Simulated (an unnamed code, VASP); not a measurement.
## Te2Mo in VASP and in the unnamed code

The input INCAR:

```
SYSTEM = Te2Mo
ALGO = Normal
DIPOL = 0.5 0.5 0.348
EDIFF = 1E-6
ENCUT = 400
GGA = CA
GGA_COMPAT = .FALSE.
IDIPOL = 3
ISIF = 2
ISMEAR = 0
LASPH = .TRUE.
LCHARG = .FALSE.
LDIPOL = .TRUE.
LREAL = .FALSE.
LWAVE = .FALSE.
NBANDS = 20
NELM = 120
NELMDL = -8
PREC = Accurate
SIGMA = 0.01
```

Contents of KPOINTS:

```
k-points
0
G
  12 12 1
  0 0 0
```

POSCAR

```
Te2Mo
1.0
    3.5200000000      0.0000000000      0.0000000000
   -1.7600000000      3.0484094213      0.0000000000
    0.0000000000      0.0000000000     31.0399999993
Te Mo
2 1
Direct
    0.6666666667      0.3333333333      0.2899200695
    0.6666666667      0.3333333333      0.4066005491
    0.3333333333      0.6666666667      0.3482603093
```

Input for the unnamed code:

```yaml
crystal:
  lattice:
    - [3.52, 0.0, 0.0]
    - [-1.76, 3.0484094213, 0.0]
    - [0.0, 0.0, 31.0399999993]
  atoms:
    - { symbol: Te, position: [0.6666666667, 0.3333333333, 0.2899200695] }
    - { symbol: Mo, position: [0.3333333333, 0.6666666667, 0.3482603093] }
    - { symbol: Te, position: [0.6666666667, 0.3333333333, 0.4066005491] }
  periodic: [true, true, false]
scf:
  occupations: { method: gaussian, width: 0.01 }
  n_extra_bands: 8
output:
  eigenvalues: true
  eigenstates:
    kpoints:
      - [0.0, 0.0, 0.0]
      - [0.016667, 0.016667, 0.0]
      - [0.033333, 0.033333, 0.0]
      - [0.05, 0.05, 0.0]
      - [0.066667, 0.066667, 0.0]
      - [0.1, 0.1, 0.0]
      - [0.133333, 0.133333, 0.0]
      - [0.166667, 0.166667, 0.0]
      - [0.2, 0.2, 0.0]
      - [0.233333, 0.233333, 0.0]
      - [0.25, 0.25, 0.0]
      - [0.266667, 0.266667, 0.0]
      - [0.283333, 0.283333, 0.0]
      - [0.3, 0.3, 0.0]
      - [0.316667, 0.316667, 0.0]
      - [0.333333, 0.333333, 0.0]
      - [0.35, 0.35, 0.0]
      - [0.366667, 0.366667, 0.0]
      - [0.383333, 0.383333, 0.0]
      - [0.4, 0.4, 0.0]
      - [0.025, 0.0, 0.0]
      - [0.05, 0.0, 0.0]
      - [0.075, 0.0, 0.0]
      - [0.1, 0.0, 0.0]
      - [0.5, 0.0, 0.0]
    top_band: c8
    e_range: [-2.5, 2.5]
kpoints:
  mp_grid: { grid: [12, 12, 1] }
hamiltonian:
  xc: lda
```

Alike in both runs: task single point; functional LDA; k mesh 12 × 12 × 1; occupations gaussian, width 0.01 eV; no spin polarisation.

|  | VASP | unnamed code |
| --- | --- | --- |
| version | VASP 6.6.1 | unnamed code |
| potentials or method | VASP PAW LDA potentials, release 64 (Te, Mo_sv) | scalar-relativistic, plane waves, PAW |
| plane-wave cutoff (eV) | 400 | 420 |
| valence electrons in the cell | 26 | 46 |

```csv
,VASP,unnamed code,unnamed code less VASP
gap on the k mesh at the Fermi level (eV),1.14,1.14,-0.001
least direct gap on the mesh (eV),1.14,1.14,-0.001
```

LDA's correlation is that of Perdew and Zunger in VASP and of Perdew and Wang (1992) in the unnamed code. VASP's potentials hold 26 valence electrons a cell and the unnamed code's 46, so a difference there can come from the potentials and not from the codes.

Neither program's run includes spin-orbit coupling.

Cost of the runs:

- unnamed code: 8.9 s of wall time on 4 threads of an Intel Xeon Platinum 8488C (Sapphire Rapids), started by `dft run input.yaml --threads 4 --pin off --max-ram 12288MiB --backend cpu --events-out ev --progress --plain --runs-dir out`.

Each run was timed once on a shared host, so it is rough. A time includes anything else that the run computed. The unnamed code was a development build.
